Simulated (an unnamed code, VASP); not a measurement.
**WSe2: VASP beside the unnamed code**

```
CELL_PARAMETERS angstrom
3.29990 0.00000 0.00000
1.64995 2.85780 0.00000
0.00000 0.00000 43.33360
ATOMIC_POSITIONS crystal
Se 0.00000 0.00000 0.34210
Se 0.00000 0.00000 0.41886
Se 0.66667 0.66667 0.49344
Se 0.66667 0.66667 0.57021
W 0.33333 0.33333 0.38050
W 0.00000 0.00000 0.53182
```

Alike in both runs: functional r2SCAN; dispersion D3(BJ); k mesh 12 × 12 × 1; occupations gaussian, width 0.02 eV; no spin polarisation.

The unnamed code relaxed the structure, and its values are those at the end. VASP's run is a single point on that final structure, the one shown.

|  | VASP | unnamed code |
| --- | --- | --- |
| version | VASP 6.6.1 | unnamed code |
| potentials or method | VASP PAW PBE potentials, release 64 (Se, W_sv) | plane-wave PAW, scalar-relativistic |
| plane-wave cutoff (eV) | 440 | 500 |
| valence electrons in the cell | 52 | 92 |

The unnamed code gave:

| Quantity | Value |
| --- | --- |
| gap on the k mesh at the Fermi level (eV) | 1.52 |
| rms of the force components (eV/Å) | 0.000 |

What did VASP give for the same quantities?

gap on the k mesh at the Fermi level (eV): 1.51; rms of the force components (eV/Å): 0.024.

VASP's potentials were made for PBE, not for r2SCAN. VASP's potentials hold 52 valence electrons a cell and the unnamed code's 92, so a difference there can come from the potentials and not from the codes. The unnamed code's warnings: dispersion damping borrowed, slab cell height set.

Neither program's run includes spin-orbit coupling.

Cost of the runs:

- unnamed code: 64 s of wall time on 8 threads of an Intel Xeon Platinum 8488C (Sapphire Rapids), started by `dft run input.yaml --threads 8 --pin off --max-ram 20480MiB --backend cpu --events-out ev --progress --plain --runs-dir out`.

Each time is that of a single run on a shared host, so it is rough. The unnamed code's time covers its whole relaxation, of 6 steps. The unnamed code was a development build. These times show the scale of the cost.
